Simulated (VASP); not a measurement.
# Si in VASP: a series of runs, part 2 of 2

VASP 6.6.1.

**3. Single point, PBE**

This run uses another cell than the first one, of 20.13 Å³/atom.

The input, INCAR:

```
SYSTEM = Si
  PREC = Accurate
  ENCUT = 500
  EDIFF = 1E-6
  ISMEAR = -1
  SIGMA = 0.02
  LREAL = .FALSE.
  LASPH = .TRUE.
  NELM = 120
  ALGO = Normal
  ISIF = 2
  LWAVE = .FALSE.
  LCHARG = .FALSE.
  GGA = PE
  NBANDS = 16
  GGA_COMPAT = .FALSE.
```

The input, KPOINTS:

```
regular mesh
0
G
  10 10 5
  0 0 0
```

The input, POSCAR:

```
Si
1.0
    3.8313174605      0.0000000000      0.0000000000
   -1.9156587303      3.3180182508      0.0000000000
    0.0000000000      0.0000000000      6.3326220002
Si
4
Direct
    0.6666666667      0.3333333333      0.9369905000
    0.3333333333      0.6666666667      0.4369905000
    0.6666666667      0.3333333333      0.5630095000
    0.3333333333      0.6666666667      0.0630095000
```

Potentials or basis: VASP PAW PBE potentials, release 64 (Si).

The run is started by

```bash
$ cat potpaw_PBE.64/Si/POTCAR > POTCAR
$ mpirun -np 1 vasp_std > vasp.out
```

OUTCAR:

```text
SYSTEM = Si
   PREC = Accurate
   ENCUT = 500
   EDIFF = 1E-6
   ISMEAR = -1
   LREAL = .FALSE.
   LASPH = .TRUE.
   NELM = 120
   ISIF = 2
   GGA = PE

 ion  position               nearest neighbor table
   1  0.667  0.333  0.937-   4 2.35   4 2.35   4 2.35   3 2.37
   2  0.333  0.667  0.437-   3 2.35   3 2.35   3 2.35   4 2.37
   3  0.667  0.333  0.563-   2 2.35   2 2.35   2 2.35   1 2.37
   4  0.333  0.667  0.063-   1 2.35   1 2.35   1 2.35   2 2.37

  LATTYP: Found a hexagonal cell.
 ALAT       =     3.8313174605
 C/A-ratio  =     1.6528575524

  Lattice vectors:

 A1 = (   3.8313174605,   0.0000000000,   0.0000000000)
 A2 = (  -1.9156587303,   3.3180182508,   0.0000000000)
 A3 = (   0.0000000000,   0.0000000000,   6.3326220002)

Analysis of symmetry for initial positions (statically):
=====================================================================
 Subroutine PRICEL returns:
 Original cell was already a primitive cell.

 Routine SETGRP: Setting up the symmetry group for a
 hexagonal supercell.

 Subroutine GETGRP returns: Found 24 space group operations
 (whereof 12 operations were pure point group operations)
 out of a pool of 24 trial point group operations.

The static configuration has the point symmetry D_3d.
 The point group associated with its full space group is D_6h.

Analysis of symmetry for dynamics (positions and initial velocities):
=====================================================================
 Subroutine PRICEL returns:
 Original cell was already a primitive cell.

 Routine SETGRP: Setting up the symmetry group for a
 hexagonal supercell.

 Subroutine GETGRP returns: Found 24 space group operations
 (whereof 12 operations were pure point group operations)
 out of a pool of 24 trial point group operations.

The dynamic configuration has the point symmetry D_3d.
 The point group associated with its full space group is D_6h.

 Subroutine INISYM returns: Found 24 space group operations
[... 122 lines left out ...]
  volume/ion in A,a.u.               =      20.13       135.81
  Fermi-wavevector in a.u.,A,eV,Ry     =   0.955384  1.805414 12.418837  0.912759
  Thomas-Fermi vector in A             =   2.084217
   LORBIT       =      0    0 simple, 1 ext, 2 COOP (PROOUT), +10 PAW based schemes
   GGA     = PE    functional components
   LHFCALC =     F    Hartree Fock is set to
   AEXX    =    0.0000 exact exchange contribution
   IVDW    =     0    specifies the selected vdW correction
   LEPSILON=     F    determine dielectric tensor
   LRPA    =     F    only Hartree local field effects (RPA)
 non-spin polarized calculation
  energy-cutoff  :      500.00
  volume of cell :       80.50
 maximum number of plane-waves:      2061
 NGX is ok and might be reduce to    28

 number of electron      15.9999999 magnetization

 Free energy of the ion-electron system (eV)
  ---------------------------------------------------
  ext. energy  EPLUGINS =         0.00000000
  ---------------------------------------------------
  free energy    TOTEN  =       -21.64918805 eV

  energy without entropy =      -21.64918792  energy(sigma->0) =      -21.64918799

 E-fermi :   6.2334     XC(G=0):  -9.3840

 val. band max:        6.0281647882   @ k =   0.0000   0.0000   0.0000
 cond. band min:       6.4469697633   @ k =   0.5000   0.0000   0.0000
 fundamental gap:      0.4188049751
 Fermi energy:         6.2334390660

 k-point     1 :       0.0000    0.0000    0.0000
  band No.  band energies     occupation
      1      -6.1627      2.00000
      2      -3.8789      2.00000
      3      -1.1851      2.00000
      4       4.5110      2.00000
      5       4.5110      2.00000
      6       5.6757      2.00000
[... 433 lines left out ...]
      3      -1.6199      2.00000
      4      -0.0957      2.00000
      5       1.8177      2.00000
      6       2.6534      2.00000
[... 8 lines left out ...]
     15      13.6748      0.00000
     16      14.1449      0.00000

 [... further k-points ...]

------------------------ aborting loop because EDIFF is reached ----------------------------------------

  FORCE on cell =-STRESS in cart. coord.  units (eV):
  Direction    XX          YY          ZZ          XY          YZ          ZX
  --------------------------------------------------------------------------------------
  -------------------------------------------------------------------------------------
  Total        0.6713295      0.6713295      0.6993933     -0.0000000     -0.0000000      0.0000000
  in kB       13.3609036     13.3609036     13.9194347     -0.0000000     -0.0000000      0.0000000
  external PRESSURE =      13.5470806 kB  Pullay stress =       0.0000000 kB

 VOLUME and BASIS-vectors are now :
 -----------------------------------------------------------------------------
  energy-cutoff  :      500.00
  volume of cell :       80.50
      direct lattice vectors                 reciprocal lattice vectors
     3.831317461  0.000000000  0.000000000     0.261006823  0.150692360  0.000000000
    -1.915658730  3.318018251  0.000000000     0.000000000  0.301384720  0.000000000
     0.000000000  0.000000000  6.332622000     0.000000000  0.000000000  0.157912473

 POSITION                                       TOTAL-FORCE (eV/Angst)
 -----------------------------------------------------------------------------------
      1.91566      1.10601      5.93361         0.000000     -0.000000      0.005285
     -0.00000      2.21201      2.76730        -0.000000      0.000000      0.005285
      1.91566      1.10601      3.56533         0.000000     -0.000000     -0.005285
     -0.00000      2.21201      0.39902        -0.000000      0.000000     -0.005285
 -----------------------------------------------------------------------------------
    total drift:                                0.000000     -0.000000      0.000000

  FREE ENERGIE OF THE ION-ELECTRON SYSTEM (eV)
  ---------------------------------------------------
  free  energy   TOTEN  =       -21.6491880522 eV

  energy  without entropy=      -21.6491879239  energy(sigma->0) =      -21.64918799
```

OSZICAR:

```text
N       E                     dE             d eps       ncg     rms          rms(c)
DAV:   1     0.244579559621E+02    0.24458E+02   -0.57698E+03  1344   0.791E+02
DAV:   2    -0.202546256571E+02   -0.44713E+02   -0.40738E+02  1808   0.118E+02
DAV:   3    -0.219890293228E+02   -0.17344E+01   -0.17220E+01  1856   0.221E+01
DAV:   4    -0.220088798170E+02   -0.19850E-01   -0.19847E-01  1624   0.305E+00
DAV:   5    -0.220092295203E+02   -0.34970E-03   -0.34969E-03  1928   0.381E-01    0.686E+00
DAV:   6    -0.217607081072E+02    0.24852E+00   -0.99869E-02  1560   0.149E+00    0.418E+00
DAV:   7    -0.216462753788E+02    0.11443E+00   -0.21164E-01  1640   0.227E+00    0.243E-01
DAV:   8    -0.216485645007E+02   -0.22891E-02   -0.15015E-02  1600   0.616E-01    0.107E-01
DAV:   9    -0.216490625909E+02   -0.49809E-03   -0.64194E-04  1824   0.146E-01    0.821E-02
DAV:  10    -0.216491839216E+02   -0.12133E-03   -0.13337E-04  1592   0.579E-02    0.120E-02
DAV:  11    -0.216491864687E+02   -0.25471E-05   -0.49866E-06  1888   0.123E-02    0.818E-03
DAV:  12    -0.216491882052E+02   -0.17365E-05   -0.18925E-06  1488   0.739E-03    0.117E-03
DAV:  13    -0.216491880522E+02    0.15300E-06   -0.15509E-07  1120   0.207E-03
   1 F= -.21649188E+02 E0= -.21649188E+02  d E =-.128284E-06
```

It took 41 s on 1 thread of AMD EPYC 7R13, shared host; peak memory 0.19 GiB.

What came out:

* Free energy: -21.6492 eV
* Pressure: 1.4 GPa
* Largest force: 0.005 eV/Å
* Band gap on the k mesh: 0.42 eV (least direct gap 1.03 eV)

Forces in eV/Å, atoms in the order of the input:
```
Si   0.000  0.000  0.005
Si   0.000  0.000  0.005
Si   0.000  0.000 -0.005
Si   0.000  0.000 -0.005
```

Levels at points of the mesh, in eV from the valence-band top:
| k point | band 4 | band 5 | band 6 | band 7 | band 8 | band 9 | band 10 | band 11 | band 12 | band 13 |
| --- | --- | --- | --- | --- | --- | --- | --- | --- | --- | --- |
| (0.00, 0.00, 0.00) | -1.52 | -1.52 | -0.35 | 0.00 | 0.00 | 1.03 | 2.00 | 2.00 | 2.35 | 3.51 |
| (0.50, 0.00, 0.00) | -5.97 | -4.66 | -3.05 | -2.98 | -1.44 | 0.42 | 2.35 | 2.99 | 3.11 | 4.42 |

A k mesh can miss the band edges.

**4. Single point, PBE**

This run uses another cell than the first one, of 20.73 Å³/atom.

The input, INCAR:

```
ALGO     = Normal         # electronic algorithm
EDIFF    = 1E-6           # SCF threshold, eV
ENCUT    = 500            # plane-wave cutoff, eV
GGA      = PE             # functional
GGA_COMPAT= False        
ISIF     = 2              # what is computed and relaxed
ISMEAR   = -1             # smearing method
LASPH    = True           # aspherical terms in the spheres
LCHARG   = False          # write CHGCAR
LREAL    = False          # projectors in reciprocal space
LWAVE    = False          # write WAVECAR
NBANDS   = 16             # bands
NELM     = 120            # most SCF steps
PREC     = Accurate       # precision mode
SIGMA    = 0.02           # smearing width, eV
```

The input, KPOINTS:

```
k-points
0
Gamma
  10 10 5
```

The input, POSCAR:

```
Si
1.0
    3.8692537639      0.0000000000      0.0000000000
   -1.9346268820      3.3508720533      0.0000000000
    0.0000000000      0.0000000000      6.3953253058
Si
4
Direct
    0.6666666667      0.3333333333      0.9369905000
    0.3333333333      0.6666666667      0.4369905000
    0.6666666667      0.3333333333      0.5630095000
    0.3333333333      0.6666666667      0.0630095000
```

The run is started by

```bash
$ cat potpaw_PBE.64/Si/POTCAR > POTCAR
$ mpirun -np 1 vasp_std > vasp.out
```

It took 38 s on 1 thread of AMD EPYC 7R13, shared host; peak memory 0.19 GiB.

The run converged. Its results:

```yaml
Free_energy: -21.6494 eV
Pressure: -1.3 GPa
Largest_force: 0.017 eV/Å
Band_gap_on_the_k_mesh: 0.48 eV (least direct gap 0.96 eV)
```

Forces on the atoms (eV/Å):
```
Si   0.000  0.000  0.017
Si   0.000  0.000  0.017
Si   0.000  0.000 -0.017
Si   0.000  0.000 -0.017
```

Levels at points of the mesh, in eV from the valence-band top:
```
           k point  band 4  band 5  band 6  band 7  band 8  band 9  band 10  band 11  band 12  band 13
(0.00, 0.00, 0.00)   -1.47   -1.47   -0.34    0.00    0.00    0.96     2.02     2.02     2.28     3.22
(0.50, 0.00, 0.00)   -5.89   -4.52   -2.96   -2.87   -1.40    0.48     2.30     3.02     3.14     4.32
```

**5. Single point, PBE**

This run uses another cell than the first one, of 20.13 Å³/atom.

The input, INCAR:

```
PREC = Accurate
ENCUT = 500
EDIFF = 1E-6
ISMEAR = -1
SIGMA = 0.02
LREAL = False
LASPH = True
NELM = 120
ALGO = Normal
ISIF = 2
LWAVE = False
LCHARG = True
GGA = PE
LELF = True
LVHAR = True
NBANDS = 16
GGA_COMPAT = False
```

The input, KPOINTS:

```
regular mesh
0
Gamma
  10 10 5
```

The input, POSCAR:

```
Si
1.0
    3.8313174605      0.0000000000      0.0000000000
   -1.9156587303      3.3180182508      0.0000000000
    0.0000000000      0.0000000000      6.3326220002
Si
4
Direct
    0.6666666667      0.3333333333      0.9527817473
    0.3333333333      0.6666666667      0.4369905000
    0.6666666667      0.3333333333      0.5630095000
    0.3333333333      0.6666666667      0.0630095000
```

The run is started by

```bash
$ cat potpaw_PBE.64/Si/POTCAR > POTCAR
$ mpirun -np 1 vasp_std > vasp.out
```

It took 51 s on 1 thread of AMD EPYC 7R13, shared host; peak memory 0.2 GiB.

Results (log left out):

| Property | Result |
| --- | --- |
| Free energy | -21.5833 eV |
| Pressure | 1.6 GPa |
| Largest force | 1.263 eV/Å |
| Band gap on the k mesh | 0.42 eV (least direct gap 1.03 eV) |

Forces on the atoms (eV/Å):
```
Si   0.000  0.000 -1.263
Si   0.000  0.000  0.143
Si   0.000  0.000  0.596
Si   0.000  0.000  0.524
```

Stress tensor (GPa, compression positive):
```
 2.54  0.00  0.00
 0.00  2.54  0.00
 0.00  0.00 -0.26
```

Levels at points of the mesh, in eV from the valence-band top:
```tsv
k point	band 6	band 7	band 8	band 9	band 10	band 11
(0.00, 0.00, 0.00)	-0.03	-0.03	0.00	1.03	2.12	2.12
(0.50, 0.00, 0.00)	-3.05	-2.76	-1.46	0.42	2.37	3.30
```

Caveat: forces of over 1 eV/Å act on the atoms, so gaps and moduli don't describe the material at rest.

**6. Summary**

| cell | gap on the mesh (eV) | pressure (GPa) | largest force (eV/Å) |
| --- | --- | --- | --- |
| a = 3.793, b = 3.793, c = 6.269 Å, angles 90.0, 90.0, 120.0°, 4 atoms, atomic positions A | 0.35 | 4.4 | 0.01 |
| a = 3.831, b = 3.831, c = 6.333 Å, angles 90.0, 90.0, 120.0°, 4 atoms, atomic positions A | 0.42 | 1.4 | 0.01 |
| a = 3.869, b = 3.869, c = 6.395 Å, angles 90.0, 90.0, 120.0°, 4 atoms, atomic positions A | 0.48 | -1.3 | 0.02 |
| a = 3.831, b = 3.831, c = 6.333 Å, angles 90.0, 90.0, 120.0°, 4 atoms, atomic positions B | 0.42 | 1.6 | 1.26 |

Alike in all rows: task single point; level PBE; potentials or basis VASP PAW PBE potentials, release 64 (Si); no spin polarisation; k mesh 10 × 10 × 5; cutoff (eV) 500; smearing fermi-dirac 0.02 eV.

Caveats: the cell stands under pressure (at least some runs); forces of over 1 eV/Å act on the atoms, so gaps and moduli don't describe the material at rest (at least some runs).

Absolute energies hang on the potentials; compare differences alone.
